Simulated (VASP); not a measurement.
# Ga3As2P (I-4m2) in VASP: single point with PBE

Aim: the single point of Ga3As2P with PBE.

All numbers are computed with VASP 6.6.1; they aren't measurements. Logs are shortened: lines on timing, memory, paths and dates and some standing lists are left out, and cuts for length are marked.

### 1 The cell of the first run

The structure is tetragonal, space group I-4m2 (No. 119). The conventional cell has a = 3.955 Å, b = 3.955 Å, c = 16.783 Å, α = 90.00°, β = 90.00°, γ = 90.00°. P (site symmetry -4m2) has 4 Ga at 2.39 Å within 3.2 Å. Within 3.2 Å of Ga (site symmetry 2mm) lie 2 P at 2.39 Å and 2 As at 2.44 Å. Ga (site symmetry -4m2) has 4 As at 2.44 Å within 3.2 Å. As (site symmetry 2mm) has 4 Ga at 2.44 Å within 3.2 Å.

### 2 Single point, PBE

The input, INCAR:

```
PREC = Accurate ; ENCUT = 520
EDIFF = 1E-6 ; ISMEAR = -1
SIGMA = 0.02 ; LREAL = F
LASPH = T ; NELM = 100
ALGO = Normal ; ISIF = 2
LWAVE = F ; LCHARG = F
GGA = PE ; NBANDS = 36
```

The input, KPOINTS:

```
Automatic mesh
0
Gamma
  10 10 10
```

The input, POSCAR:

```
Ga3As2P
1.0
   -1.9776493862      1.9776493862      8.3914858916
    1.9776493862     -1.9776493862      8.3914858916
    1.9776493862      1.9776493862     -8.3914858916
P Ga As
1 3 2
Direct
    0.0000000000      0.0000000000      0.0000000000
    0.5795289229      0.0795289229      0.5000000000
    0.2500000000      0.7500000000      0.5000000000
    0.9204710771      0.4204710771      0.5000000000
    0.6648261134      0.6648261134      0.0000000000
    0.3351738866      0.3351738866      0.0000000000
```

Potentials or basis: VASP PAW PBE potentials, release 64 (P, Ga_d, As).

Command:

```bash
> cat potpaw_PBE.64/P/POTCAR potpaw_PBE.64/Ga_d/POTCAR potpaw_PBE.64/As/POTCAR > POTCAR
> mpirun -np 1 vasp_std > vasp.out
```

OUTCAR:

```text
PREC = Accurate
   ENCUT = 520
   EDIFF = 1E-6
   ISMEAR = -1
   LREAL = F
   LASPH = T
   NELM = 100
   ISIF = 2
   GGA = PE

 ion  position               nearest neighbor table
   1  0.000  0.000  0.000-   2 2.39   4 2.39   2 2.39   4 2.39
   2  0.580  0.080  0.500-   1 2.39   1 2.39   5 2.44   5 2.44
   3  0.250  0.750  0.500-   6 2.44   5 2.44   6 2.44   5 2.44
   4  0.920  0.420  0.500-   1 2.39   1 2.39   6 2.44   6 2.44
   5  0.665  0.665  0.000-   3 2.44   3 2.44   2 2.44   2 2.44
   6  0.335  0.335  0.000-   3 2.44   3 2.44   4 2.44   4 2.44

  LATTYP: Found a body centered tetragonal cell.
 ALAT       =     3.9552987724
 C/A-ratio  =     4.2431615787

  Lattice vectors:

 A1 = (  -1.9776493862,   1.9776493862,   8.3914858916)
 A2 = (   1.9776493862,  -1.9776493862,   8.3914858916)
 A3 = (   1.9776493862,   1.9776493862,  -8.3914858916)

Analysis of symmetry for initial positions (statically):
=====================================================================
 Subroutine PRICEL returns:
 Original cell was already a primitive cell.

 Routine SETGRP: Setting up the symmetry group for a
 body centered tetragonal supercell.

 Subroutine GETGRP returns: Found  8 space group operations
 (whereof  8 operations were pure point group operations)
 out of a pool of 16 trial point group operations.

The static configuration has the point symmetry D_2d.

Analysis of symmetry for dynamics (positions and initial velocities):
=====================================================================
 Subroutine PRICEL returns:
 Original cell was already a primitive cell.

 Routine SETGRP: Setting up the symmetry group for a
 body centered tetragonal supercell.

 Subroutine GETGRP returns: Found  8 space group operations
 (whereof  8 operations were pure point group operations)
 out of a pool of 16 trial point group operations.

The dynamic configuration has the point symmetry D_2d.

 Subroutine INISYM returns: Found  8 space group operations
 (whereof  8 operations are pure point group operations),
 and found     1 'primitive' translations

----------------------------------------------------------------------------------------

                                     Primitive cell

[... 90 lines left out ...]
   ISTART =      0    job   : 0-new  1-cont  2-samecut
   ICHARG =      2    charge: 1-file 2-atom 10-const
   ISPIN  =      1    spin polarized calculation?
   LNONCOLLINEAR =      F non collinear calculations
   LSORBIT =      F    spin-orbit coupling
   LASPH  =      T    aspherical Exc in radial PAW
   ENCUT  =  520.0 eV  38.22 Ry    6.18 a.u.  16.45 16.45 16.45*2*pi/ulx,y,z
   NELM   =    100;   NELMIN=  2; NELMDL= -5     # of ELM steps
   EDIFF  = 0.1E-05   stopping-criterion for ELM
   LREAL  =      F    real-space projection
   EDIFFG = 0.1E-04   stopping-criterion for IOM
   NSW    =      0    number of steps for IOM
   IBRION =     -1    ionic relax: 0-MD 1-quasi-New 2-CG
   NFREE  =      0    steps in history (QN), initial steepest desc. (CG)
   ISIF   =      2    stress and relaxation
   ISYM   =      2    0-nonsym 1-usesym 2-fastsym
   POTIM  = 0.5000    time-step for ionic-motion
   TEBEG  =    0.0;   TEEND  =   0.0 temperature during run
   PSTRESS=    0.0 pullay stress
   NELECT =      54.0000    total number of electrons
   NUPDOWN=      -1.0000    fix difference up-down
   EMIN   =  10.00;   EMAX   =-10.00  energy-range for DOS
   EFERMI =   0.00;   METHOD = LEGACY
   ISMEAR =    -1;   SIGMA  =   0.02  broadening in eV -4-tet -1-fermi 0-gaus
   EFERMI_NEDOS =   21; number of points for ismear=-14 and -15
   IALGO  =     38    algorithm
   IMIX   =      4    mixing-type and parameters
     AMIX     =   0.40;   BMIX     =  1.00
     AMIX_MAG =   1.60;   BMIX_MAG =  1.00
  volume/ion in A,a.u.               =      21.88       147.65
  Fermi-wavevector in a.u.,A,eV,Ry     =   1.217513  2.300766 20.168431  1.482338
  Thomas-Fermi vector in A             =   2.352831
   LORBIT       =      0    0 simple, 1 ext, 2 COOP (PROOUT), +10 PAW based schemes
   GGA     = PE    functional components
   LHFCALC =     F    Hartree Fock is set to
   AEXX    =    0.0000 exact exchange contribution
   IVDW    =     0    specifies the selected vdW correction
   LEPSILON=     F    determine dielectric tensor
   LRPA    =     F    only Hartree local field effects (RPA)
 non-spin polarized calculation
  energy-cutoff  :      520.00
  volume of cell :      131.28
 maximum number of plane-waves:      3591
 NGX is ok and might be reduce to    70
   NGX = 33   NGY = 33   NGZ = 33

 number of electron      54.0000005 magnetization

 Free energy of the ion-electron system (eV)
  ---------------------------------------------------
  ext. energy  EPLUGINS =         0.00000000
  ---------------------------------------------------
  free energy    TOTEN  =       -25.58644113 eV

  energy without entropy =      -25.58644113  energy(sigma->0) =      -25.58644113

 E-fermi :   4.5860     XC(G=0):  -9.6512

 val. band max:        4.1438221360   @ k =   0.0000   0.0000   0.0000
 cond. band min:       5.0161748244   @ k =   0.0000   0.0000   0.0000
 fundamental gap:      0.8723526884
 Fermi energy:         4.5859658051

 k-point     1 :       0.0000    0.0000    0.0000
  band No.  band energies     occupation
      1     -10.6981      2.00000
      2     -10.6832      2.00000
      3     -10.6065      2.00000
      4     -10.6065      2.00000
      5     -10.6006      2.00000
      6     -10.5694      2.00000
[... 925 lines left out ...]
     35      10.2920      0.00000
     36      10.9075      0.00000

 [... further k-points ...]
[... 5 lines left out ...]
  --------------------------------------------------------------------------------------
  -------------------------------------------------------------------------------------
  Total        2.3045736      2.3045736      2.3384764      0.0000000      0.0000000      0.0000000
  in kB       28.1257237     28.1257237     28.5394844      0.0000000      0.0000000      0.0000000
  external PRESSURE =      28.2636439 kB  Pullay stress =       0.0000000 kB

 VOLUME and BASIS-vectors are now :
 -----------------------------------------------------------------------------
  energy-cutoff  :      520.00
  volume of cell :      131.28
      direct lattice vectors                 reciprocal lattice vectors
    -1.977649386  1.977649386  8.391485892     0.000000000  0.252825401  0.059584203
     1.977649386 -1.977649386  8.391485892     0.252825401  0.000000000  0.059584203
     1.977649386  1.977649386 -8.391485892     0.252825401  0.252825401  0.000000000

 POSITION                                       TOTAL-FORCE (eV/Angst)
 -----------------------------------------------------------------------------------
      0.00000      0.00000      0.00000        -0.000000      0.000000     -0.000000
      0.00000      1.97765      1.33473         0.000000     -0.000000     -0.073040
      1.97765     -0.00000      4.19574        -0.000000      0.000000     -0.000000
      0.00000      1.97765      7.05675         0.000000     -0.000000      0.073040
      0.00000      0.00000     11.15776        -0.000000      0.000000     -0.006249
      0.00000      0.00000      5.62521        -0.000000      0.000000      0.006249
 -----------------------------------------------------------------------------------
    total drift:                               -0.000002      0.000002      0.000000

  FREE ENERGIE OF THE ION-ELECTRON SYSTEM (eV)
  ---------------------------------------------------
  free  energy   TOTEN  =       -25.5864411348 eV

  energy  without entropy=      -25.5864411348  energy(sigma->0) =      -25.58644113
```

OSZICAR:

```text
N       E                     dE             d eps       ncg     rms          rms(c)
DAV:   1     0.428804203650E+03    0.42880E+03   -0.24855E+04  7604   0.216E+03
DAV:   2     0.367984575174E+02   -0.39201E+03   -0.37794E+03  7848   0.532E+02
DAV:   3    -0.231186800883E+02   -0.59917E+02   -0.58543E+02  8628   0.153E+02
DAV:   4    -0.260905500875E+02   -0.29719E+01   -0.29545E+01  8960   0.342E+01
DAV:   5    -0.261663612709E+02   -0.75811E-01   -0.75695E-01  9296   0.541E+00    0.587E+00
DAV:   6    -0.256409939180E+02    0.52537E+00   -0.91142E-01 10372   0.117E+01    0.342E+00
DAV:   7    -0.255843754831E+02    0.56618E-01   -0.49186E-01  8456   0.322E+00    0.129E+00
DAV:   8    -0.255862867730E+02   -0.19113E-02   -0.89669E-02  9104   0.333E+00    0.222E-01
DAV:   9    -0.255859355744E+02    0.35120E-03   -0.13046E-02  9696   0.161E+00    0.851E-02
DAV:  10    -0.255861847586E+02   -0.24918E-03   -0.16602E-03  8616   0.369E-01    0.448E-02
DAV:  11    -0.255864201528E+02   -0.23539E-03   -0.37359E-04  9616   0.157E-01    0.211E-02
DAV:  12    -0.255864323463E+02   -0.12194E-04   -0.37516E-05  9500   0.910E-02    0.100E-02
DAV:  13    -0.255864407056E+02   -0.83593E-05   -0.16694E-05  8092   0.441E-02    0.312E-03
DAV:  14    -0.255864411348E+02   -0.42918E-06   -0.20027E-06  7164   0.306E-02
   1 F= -.25586441E+02 E0= -.25586441E+02  d E =-.113461E-11
```

stdout:

```text
POSCAR found type information on POSCAR P GaAs
 POSCAR found :  3 types and       6 ions
 scaLAPACK will be used
 LDA part: xc-table for (Slater+PW92), standard interpolation
 POSCAR, INCAR and KPOINTS ok, starting setup
 FFT: planning ... GRIDC
 FFT: planning ... GRID_SOFT
 FFT: planning ... GRID
 WAVECAR not read
 entering main loop
```

It took 71 min on 1 thread of Oxide Virtual Turin-like, shared host; peak memory 0.96 GiB.

What came out:

```yaml
Free_energy: -25.5864 eV
Pressure: 2.8 GPa
Largest_force: 0.073 eV/Å
Band_gap_on_the_k_mesh: 0.87 eV
```

Forces on the atoms (eV/Å):
```
P    0.000  0.000  0.000
Ga   0.000  0.000 -0.073
Ga   0.000  0.000  0.000
Ga   0.000  0.000  0.073
As   0.000  0.000 -0.006
As   0.000  0.000  0.006
```

Levels at points of the mesh, in eV from the valence-band top:
| k point | band 25 | band 26 | band 27 | band 28 | band 29 | band 30 |
| --- | --- | --- | --- | --- | --- | --- |
| (0.00, 0.00, 0.00) | -0.04 | 0.00 | 0.00 | 0.87 | 1.49 | 1.68 |
| (0.50, 0.00, 0.00) | -1.16 | -1.03 | -0.97 | 1.17 | 2.45 | 2.71 |
| (0.50, 0.50, 0.00) | -3.22 | -2.69 | -2.68 | 1.49 | 1.69 | 3.32 |
| (0.50, 0.50, 0.50) | -1.15 | -0.86 | -0.86 | 1.50 | 1.59 | 2.48 |

A k mesh can miss the band edges.
